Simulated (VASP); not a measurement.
The system is MgO.

```
Mg O
1.0
     0.00000    2.10850    2.10850
     2.10850    0.00000    2.10850
     2.10850    2.10850    0.00000
Mg O
1 1
Direct
  0.00000 0.00000 0.00000
  0.50000 0.50000 0.50000
```

* Program: VASP 6.6.1
* Task: relaxation of cell and atoms
* Functional: LDA
* Potentials or basis: VASP PAW LDA potentials, release 64 (Mg_sv, O)
* Cutoff: 840 eV
* k mesh: 20 × 20 × 20
* Occupations: fermi-dirac, width 0.05 eV
* Spin: no spin polarisation

At the start: pressure -6.1 GPa; volume 9.37 Å³/atom.

Where does the relaxation end?

Over 3 steps the energy falls by 6.6 meV/atom and the volume is 9.03 Å³/atom (-3.6 %); space group Fm-3m (No. 225, to 0.1 Å) before and after.

Step by step:
```csv
step,energy change (eV),largest force (eV/Å),pressure (GPa),volume (Å³)
1,0.0000,0.0000,-6.07,18.75
2,-0.0109,0.0000,2.70,17.80
3,-0.0132,0.0000,0.00,18.07
```

Final structure:
```yaml
crystal:
  lattice:
    - [0.00000, 2.08276, 2.08276]
    - [2.08276, 0.00000, 2.08276]
    - [2.08276, 2.08276, 0.00000]
  atoms:
    - { symbol: Mg, position: [0.00000, 0.00000, 0.00000] }
    - { symbol: O, position: [0.50000, 0.50000, 0.50000] }
```

The LDA cell relaxation behind this (2 atoms in its input) took 2 min of wall time on one MPI rank of Intel Xeon Platinum 8559C (Emerald Rapids). The command was `mpirun -np 1 vasp_std > vasp.out`. The host was shared, so the time is rough.
